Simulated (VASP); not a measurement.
Set up this calculation in VASP 6.6.1, as the native input.

```yaml
Task: single point
Functional: PBEsol
Potentials_or_basis: VASP PAW PBE potentials, release 64 (Si, O)
Cutoff: 520 eV
k_mesh: 2 × 2 × 2
Occupations: fermi-dirac, width 0.24 eV
Spin: no spin polarisation
Dipole_correction: no
Further_INCAR_settings: LREAL = Auto; ALGO = Normal; EDIFF = 1e-06; NBANDS = 82
```

The structure of SiO2 lies in POSCAR:

```
SiO2
1.0
   -4.2935630000     -4.2935630000      0.0000000000
    4.2935630000     -4.2935630000      0.0000000000
    0.0000000000      0.0000000000      5.4944140000
Si O
8 16
Direct
    0.5130820253      0.4750483456     -0.0307403119
   -0.0274014845      0.4791242146      0.2484341369
    0.4886035211      0.4968018403      0.4833272484
    0.0053568563      0.5139321352      0.7555855820
   -0.0016885743     -0.0100266376      0.0086451440
    0.4477516692     -0.0377192555      0.2833241179
    0.0014090861     -0.0097704401      0.4799965929
    0.5231319536     -0.0483281601      0.7536199493
    0.2031413071      0.5250184986     -0.0267544455
   -0.0145100934      0.1965966262      0.2584261033
    0.7779785693      0.4804867193      0.0163074716
    0.0404792011      0.7727847478      0.2391519824
    0.1725373542      0.4764574317      0.4808702075
    0.0046464906      0.2005909777      0.7261920926
    0.8089668185      0.4991309083      0.5021463617
   -0.0423890368      0.7889717701      0.7475592484
    0.7095272621     -0.0034470206     -0.0191649191
    0.4893255322      0.6877388314      0.2681996661
    0.3036871708     -0.0212410998     -0.0172720876
    0.4831069208      0.3114313217      0.2546768409
    0.6953548836      0.0095375333      0.4910077763
    0.5034629747      0.6605120270      0.7362386598
    0.3075417782     -0.0200183391      0.5232041124
    0.5130005080      0.2884317757      0.7715654481
```

One way to write it, as run:

INCAR

```
SYSTEM = SiO2
PREC     = Accurate       ! precision mode
ENCUT    = 520            ! plane-wave cutoff, eV
EDIFF    = 1E-6           ! SCF threshold, eV
ISMEAR   = -1             ! smearing method
SIGMA    = 0.24           ! smearing width, eV
LREAL    = Auto         
LASPH    = .True.         ! aspherical terms in the spheres
NELM     = 60             ! most SCF steps
ALGO     = Normal         ! electronic algorithm
ISIF     = 2              ! what is computed and relaxed
LWAVE    = .False.        ! write WAVECAR
LCHARG   = .False.        ! write CHGCAR
GGA      = PS             ! functional
NBANDS   = 82             ! bands
```

KPOINTS

```
regular mesh
0
Gamma
  2 2 2
  0 0 0
```

Potentials or basis: VASP PAW PBE potentials, release 64 (Si, O).

Command:

```bash
$ cat potpaw_PBE.64/Si/POTCAR potpaw_PBE.64/O/POTCAR > POTCAR
$ mpirun -np 1 vasp_std > vasp.out
```

Results of the run:

The pressure is -7.9 GPa and the largest force is 7.661 eV/Å. The band gap on the k mesh is 3.09 eV, direct.

Caveat: the k points lie up to 0.57 Å⁻¹ apart; the PAW data sets were made with another functional, which shifts forces and pressure a little.

It took 3 min on 1 thread of Intel(R) Xeon(R) Platinum 8488C (Sapphire Rapids), with other jobs on the host, peak memory 0.33 GiB.
